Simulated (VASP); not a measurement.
# BaTiO3 (Amm2) in VASP: a series of runs, part 2 of 2

VASP 6.6.1. The steps go on from the part before.

## 4. Single point, PBEsol

Input file INCAR:

```
SYSTEM = BaTiO3
PREC = Accurate ; ENCUT = 600
EDIFF = 1E-6 ; ISMEAR = 0
SIGMA = 0.02 ; LREAL = .False.
LASPH = .True. ; NELM = 120
ALGO = Normal ; ISIF = 2
LWAVE = .False. ; LCHARG = .False.
GGA = PS ; NBANDS = 28
GGA_COMPAT = .False.
```

Input file KPOINTS:

```
regular mesh
0
Gamma
  6 6 6
  0 0 0
```

Input file POSCAR:

```
BaTiO3
1.0
    3.9499158404      0.0000000000      0.0000000000
    0.0000000000      2.8284512550      2.8386567297
    0.0000000000     -2.8284512550      2.8386567297
Ba Ti O
1 1 3
Direct
    0.0000000000      0.0036319263      0.0036319263
    0.5000000000      0.5164790852      0.5164790852
    0.5000000000      0.9814796900      0.4903218796
    0.5000000000      0.4903218796      0.9814796900
    0.0000000000      0.4879874189      0.4879874189
```

Potentials or basis: VASP PAW PBE potentials, release 64 (Ba_sv, Ti_sv, O).

Launch:

```bash
cat potpaw_PBE.64/Ba_sv/POTCAR potpaw_PBE.64/Ti_sv/POTCAR potpaw_PBE.64/O/POTCAR > POTCAR
mpirun -np 1 vasp_std > vasp.out
```

OUTCAR:

```text
SYSTEM = BaTiO3
   PREC = Accurate
   ENCUT = 600
   EDIFF = 1E-6
   ISMEAR = 0
   LREAL = .False.
   LASPH = .True.
   NELM = 120
   ISIF = 2
   GGA = PS

 ion  position               nearest neighbor table
   1  0.000  0.004  0.004-   5 2.75   4 2.78   3 2.78   3 2.78   4 2.78   5 2.83   5 2.83   4 2.85
                             3 2.85   3 2.85   4 2.85   5 2.93   2 3.40   2 3.40   2 3.45   2 3.45
   2  0.500  0.516  0.516-   3 1.87   4 1.87   5 1.98   5 1.98   3 2.15   4 2.15   1 3.40   1 3.40
                             1 3.45   1 3.45   1 3.45   1 3.45   1 3.52   1 3.52
   3  0.500  0.981  0.490-   2 1.87   2 2.15   1 2.78   1 2.78   1 2.85   1 2.85
   4  0.500  0.490  0.981-   2 1.87   2 2.15   1 2.78   1 2.78   1 2.85   1 2.85
   5  0.000  0.488  0.488-   2 1.98   2 1.98   1 2.75   1 2.83   1 2.83   1 2.93

  LATTYP: Found a base centered orthorhombic cell.
 ALAT       =     5.6569025100
 B/A-ratio  =     1.0036081494
 C/A-ratio  =     0.6982471120

  Lattice vectors:

 A1 = (   0.0000000000,   2.8284512550,  -2.8386567297)
 A2 = (   0.0000000000,   2.8284512550,   2.8386567297)
 A3 = (   3.9499158404,   0.0000000000,   0.0000000000)

Analysis of symmetry for initial positions (statically):
=====================================================================
 Subroutine PRICEL returns:
 Original cell was already a primitive cell.

 Routine SETGRP: Setting up the symmetry group for a
 base centered orthorhombic supercell.

 Subroutine GETGRP returns: Found  4 space group operations
 (whereof  4 operations were pure point group operations)
 out of a pool of  8 trial point group operations.

The static configuration has the point symmetry C_2v.

Analysis of symmetry for dynamics (positions and initial velocities):
=====================================================================
 Subroutine PRICEL returns:
 Original cell was already a primitive cell.

[... 133 lines left out ...]
     AMIX_MAG =   1.60;   BMIX_MAG =  1.00
  volume/ion in A,a.u.               =      12.69        85.61
  Fermi-wavevector in a.u.,A,eV,Ry     =   1.403896  2.652979 26.816059  1.970925
  Thomas-Fermi vector in A             =   2.526512
   LORBIT       =      0    0 simple, 1 ext, 2 COOP (PROOUT), +10 PAW based schemes
   GGA     = PS    functional components
   LHFCALC =     F    Hartree Fock is set to
   AEXX    =    0.0000 exact exchange contribution
   IVDW    =     0    specifies the selected vdW correction
   LEPSILON=     F    determine dielectric tensor
   LRPA    =     F    only Hartree local field effects (RPA)
 non-spin polarized calculation
 Gauss-broadening in eV      SIGMA  =   0.02
  energy-cutoff  :      600.00
  volume of cell :       63.43
 maximum number of plane-waves:      2160
 NGX is ok and might be reduce to    32

 number of electron      39.9999988 magnetization

 Free energy of the ion-electron system (eV)
  ---------------------------------------------------
  ext. energy  EPLUGINS =         0.00000000
  ---------------------------------------------------
  free energy    TOTEN  =       -42.00773904 eV

  energy without entropy =      -42.00773904  energy(sigma->0) =      -42.00773904

 E-fermi :   3.9742     XC(G=0): -11.5614

 val. band max:        3.7690652629   @ k =   0.5000   0.5000   0.5000
 cond. band min:       5.8568649634   @ k =   0.0000   0.0000   0.0000
 fundamental gap:      2.0877997005
 Fermi energy:         3.9742329701

 k-point     1 :       0.0000    0.0000    0.0000
  band No.  band energies     occupation
      1     -52.3315      2.00000
      2     -28.7146      2.00000
      3     -28.7091      2.00000
      4     -28.6664      2.00000
      5     -20.9923      2.00000
      6     -13.0624      2.00000
[... 733 lines left out ...]
     27      11.9577      0.00000
     28      12.3766      0.00000

 [... further k-points ...]

------------------------ aborting loop because EDIFF is reached ----------------------------------------

  FORCE on cell =-STRESS in cart. coord.  units (eV):
  Direction    XX          YY          ZZ          XY          YZ          ZX
  --------------------------------------------------------------------------------------
  -------------------------------------------------------------------------------------
  Total        0.6930508      0.7111964      0.7038796      0.0000000      0.0000000      0.0000000
  in kB       17.5063764     17.9647307     17.7799095      0.0000000      0.0000000      0.0000000
  external PRESSURE =      17.7503389 kB  Pullay stress =       0.0000000 kB

 VOLUME and BASIS-vectors are now :
 -----------------------------------------------------------------------------
  energy-cutoff  :      600.00
  volume of cell :       63.43
      direct lattice vectors                 reciprocal lattice vectors
     3.949915840  0.000000000  0.000000000     0.253169951  0.000000000  0.000000000
     0.000000000  2.828451255  2.838656730     0.000000000  0.176775187  0.176139649
     0.000000000 -2.828451255  2.838656730     0.000000000 -0.176775187  0.176139649

 POSITION                                       TOTAL-FORCE (eV/Angst)
 -----------------------------------------------------------------------------------
      0.00000      0.00000      0.02062         0.000000      0.000000     -0.035670
      1.97496      0.00000      2.93221         0.000000      0.000000     -0.051329
      1.97496      1.38922      4.17794         0.000000      0.014031      0.032751
      1.97496     -1.38922      4.17794         0.000000     -0.014031      0.032751
      0.00000      0.00000      2.77046         0.000000      0.000000      0.021497
 -----------------------------------------------------------------------------------
    total drift:                                0.000000      0.000001     -0.000122

  FREE ENERGIE OF THE ION-ELECTRON SYSTEM (eV)
  ---------------------------------------------------
  free  energy   TOTEN  =       -42.0077390389 eV

  energy  without entropy=      -42.0077390389  energy(sigma->0) =      -42.00773904
```

stdout:

```text
POSCAR found type information on POSCAR BaTiO
 POSCAR found :  3 types and       5 ions
 scaLAPACK will be used
 -----------------------------------------------------------------------------
|                                                                             |
|                                                                             |
|     You enforced a specific xc type in the INCAR file but a different       |
|     I HOPE YOU KNOW WHAT YOU ARE DOING!                                     |
|                                                                             |
 -----------------------------------------------------------------------------

 LDA part: xc-table for (Slater+PW92), standard interpolation
 POSCAR, INCAR and KPOINTS ok, starting setup
 FFT: planning ... GRIDC
 FFT: planning ... GRID_SOFT
 FFT: planning ... GRID
 WAVECAR not read
 entering main loop
```

Wall time 2.1 min (1 thread of Oxide Virtual Turin-like, shared host); peak memory 0.22 GiB.

What came out:

```
Free energy            : -42.0077 eV
Pressure               : 1.8 GPa
Largest force          : 0.051 eV/Å
Band gap on the k mesh : 2.09 eV (least direct gap 2.44 eV)
```

Forces on the atoms (eV/Å):
```
Ba   0.000  0.000 -0.036
Ti   0.000  0.000 -0.051
O    0.000  0.014  0.033
O    0.000 -0.014  0.033
O    0.000  0.000  0.021
```

Caveat: the PAW data sets were made with another functional, which shifts forces and pressure a little; spin-orbit coupling is left out, which moves the levels of the heavy elements. A k mesh can miss the band edges.

## 5. Single point, PBEsol

Input file INCAR:

```
PREC = Accurate ; ENCUT = 600
EDIFF = 1E-6 ; ISMEAR = 0
SIGMA = 0.02 ; LREAL = F
LASPH = T ; NELM = 120
ALGO = Normal ; ISIF = 2
LWAVE = F ; LCHARG = F
GGA = PS ; NBANDS = 141
GGA_COMPAT = F
```

Input file KPOINTS:

```
Automatic mesh
0
Gamma
  2 2 2
  0.5 0.5 0.5
```

Input file POSCAR:

```
BaTiO3
1.0
   -3.9499158404      0.0000000000     -5.6773134593
    3.9499158404      0.0000000000     -5.6773134593
    0.0000000000     -8.4853537650     -2.8386567297
Ba Ti O
6 6 18
Direct
    0.3315173702      0.3315173702      0.6666666667
    0.1648507035      0.1648507035      0.3333333333
    0.8315173702      0.8315173702      0.6666666667
    0.9981840368      0.9981840368      1.0000000000
    0.6648507035      0.6648507035      0.3333333333
    0.4981840368      0.4981840368      0.0000000000
    0.3250937907      0.8250937907      0.6666666667
    0.1584271241      0.6584271241      0.3333333333
    0.8250937907      0.3250937907      0.6666666667
    0.9917604574      0.4917604574      0.0000000000
    0.6584271241      0.1584271241      0.3333333333
    0.4917604574      0.9917604574      0.0000000000
    0.2563127585      0.7563127585      0.5029473965
    0.0896460918      0.5896460918      0.1696140632
    0.7563127585      0.2563127585      0.5029473965
    0.9229794251      0.4229794251      0.8362807299
    0.5896460918      0.0896460918      0.1696140632
    0.4229794251      0.9229794251      0.8362807299
    0.1744531234      0.6744531234      0.8303859368
    0.0077864567      0.5077864567      0.4970526035
    0.6744531234      0.1744531234      0.8303859368
    0.8411197901      0.3411197901      0.1637192701
    0.5077864567      0.0077864567      0.4970526035
    0.3411197901      0.8411197901      0.1637192701
    0.5893396239      0.5893396239      0.6666666667
    0.4226729572      0.4226729572      0.3333333333
    0.0893396239      0.0893396239      0.6666666667
    0.2560062905      0.2560062905      0.0000000000
    0.9226729572      0.9226729572      0.3333333333
    0.7560062905      0.7560062905      0.0000000000
```

Launch:

```bash
cat potpaw_PBE.64/Ba_sv/POTCAR potpaw_PBE.64/Ti_sv/POTCAR potpaw_PBE.64/O/POTCAR > POTCAR
mpirun -np 1 vasp_std > vasp.out
```

It took 9.4 min on 1 thread of Oxide Virtual Turin-like, shared host; peak memory 0.56 GiB.

Results (log left out):

| Property | Result |
| --- | --- |
| Free energy | -252.0514 eV |
| Pressure | 1.8 GPa |
| Largest force | 0.035 eV/Å |
| Band gap on the k mesh | 2.29 eV |

Forces on the atoms (eV/Å):
```
Ba   0.000  0.000 -0.035
Ba   0.000  0.000 -0.035
Ba   0.000  0.000 -0.035
Ba   0.000  0.000 -0.035
Ba   0.000  0.000 -0.035
Ba   0.000  0.000 -0.035
Ti   0.000  0.002 -0.024
Ti   0.000  0.002 -0.024
Ti   0.000  0.002 -0.024
Ti   0.000  0.002 -0.024
Ti   0.000  0.002 -0.024
Ti   0.000  0.002 -0.024
O    0.000  0.007  0.032
O    0.000  0.007  0.032
O    0.000  0.007  0.032
O    0.000  0.007  0.032
O    0.000  0.007  0.032
O    0.000  0.007  0.032
O    0.000 -0.010  0.032
O    0.000 -0.010  0.032
O    0.000 -0.010  0.032
O    0.000 -0.010  0.032
O    0.000 -0.010  0.032
O    0.000 -0.010  0.032
O    0.000  0.000 -0.004
O    0.000  0.000 -0.004
O    0.000  0.000 -0.004
O    0.000  0.000 -0.004
O    0.000  0.000 -0.004
O    0.000  0.000 -0.004
```

Levels at points of the mesh, in eV from the valence-band top:
| k point | band 116 | band 117 | band 118 | band 119 | band 120 | band 121 | band 122 | band 123 | band 124 | band 125 |
| --- | --- | --- | --- | --- | --- | --- | --- | --- | --- | --- |
| (0.25, 0.25, 0.25) | -0.48 | -0.45 | -0.26 | -0.23 | -0.04 | 2.38 | 2.69 | 2.76 | 2.77 | 3.13 |

Caveat: the PAW data sets were made with another functional, which shifts forces and pressure a little; spin-orbit coupling is left out, which moves the levels of the heavy elements; a shifted mesh leaves out Γ, where band edges can lie.

## 6. Summary

```tsv
potentials or basis	cell	k mesh	cutoff (eV)	smearing	gap on the mesh (eV)	pressure (GPa)	largest force (eV/Å)
VASP PAW PBE potentials, release 64 (Ba_sv, Ti_sv, O_h)	a = 3.950, b = 4.007, c = 4.007 Å, angles 89.8, 90.0, 90.0°, 5 atoms, atomic positions A	6 × 6 × 6	1340	gaussian 0.02 eV	2.09	1.7	0.04
VASP PAW PBE potentials, release 64 (Ba_sv, Ti_sv, O)	a = 3.983, b = 4.057, c = 4.057 Å, angles 89.7, 90.0, 90.0°, 5 atoms, atomic positions B	4 × 4 × 4	600	gaussian 0.1 eV	2.10	-3.1	0.19
VASP PAW PBE potentials, release 64 (Ba_sv, Ti_sv, O)	a = 3.950, b = 4.007, c = 4.007 Å, angles 89.8, 90.0, 90.0°, 5 atoms, atomic positions A	6 × 6 × 6	600	gaussian 0.02 eV	2.09	1.8	0.05
VASP PAW PBE potentials, release 64 (Ba_sv, Ti_sv, O)	a = 6.916, b = 6.916, c = 8.948 Å, angles 74.9, 74.9, 69.7°, 30 atoms, atomic positions C	2 × 2 × 2, shifted	600	gaussian 0.02 eV	2.29	1.8	0.04
```

Alike in all rows: task single point; level PBEsol; no spin polarisation.

Caveats: the PAW data sets were made with another functional, which shifts forces and pressure a little; spin-orbit coupling is left out, which moves the levels of the heavy elements; the cell stands under tension (at least some runs); a shifted mesh leaves out Γ, where band edges can lie (at least some runs).

Total energies depend on the potentials used, so only differences within one code and one set of settings carry meaning.
